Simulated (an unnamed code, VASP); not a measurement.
# HfSiO4 in VASP and in the unnamed code

```xyz
12
Lattice="-3.3225 3.3225 3.0075 3.3225 -3.3225 3.0075 3.3225 3.3225 -3.0075" Properties=species:S:1:pos:R:3 pbc="T T T"
Hf    0.0000    0.0000    0.0000
Hf    0.0000    3.3225    1.5037
Si    3.3225    0.0000    1.5037
Si    0.0000    0.0000    3.0075
O     3.3225    2.0984   -1.0891
O     4.5465    0.0000    0.4147
O     2.0984    0.0000    0.4147
O     0.0000    1.2241    1.9184
O     2.0984    3.3225    1.0891
O     3.3225    1.2241    2.5928
O     3.3225   -1.2241    2.5928
O     1.2241    0.0000    4.0965
```

Alike in both runs: task single point; functional PBE; k mesh 6 × 6 × 6; occupations gaussian, width 0.02 eV; no spin polarisation.

|  | VASP | unnamed code |
| --- | --- | --- |
| version | VASP 6.6.1 | unnamed code |
| potentials or method | VASP PAW PBE potentials, release 64 (Hf_pv, Si, O) | scalar-relativistic, plane waves, PAW |
| plane-wave cutoff (eV) | 600 | 420 |
| valence electrons in the cell | 76 | 108 |

The unnamed code gave:

```
gap on the k mesh at the Fermi level (eV)                     : 5.33
least direct gap on the mesh (eV)                             : 5.65
pressure (GPa)                                                : 0.0
traceless stress, the component that is largest in VASP (GPa) : -0.04
rms of the force components (eV/Å)                            : 0.001
```

Task: Which values does VASP return?

Result: gap on the k mesh at the Fermi level (eV): 5.27; least direct gap on the mesh (eV): 5.60; pressure (GPa): -1.9; traceless stress, the component that is largest in VASP (GPa): 0.18; rms of the force components (eV/Å): 0.085.

Atom by atom the forces differ by 0.085 eV/Å (rms over components). VASP's potentials hold 76 valence electrons a cell and the unnamed code's 108, so a difference there can come from the potentials and not from the codes.

Spin-orbit coupling is off throughout.

Time and hardware:

- unnamed code: 15 s of wall time on 8 threads of an Arm Neoverse N1, started by `dft run input.yaml --threads 8 --pin off --max-ram 16384MiB --backend cpu --events-out ev --progress --plain --runs-dir out`.

Each run was timed once on a shared host, so it is rough. A run may also have computed things that aren't shown. The unnamed code was a development build. These times show the scale of the cost.
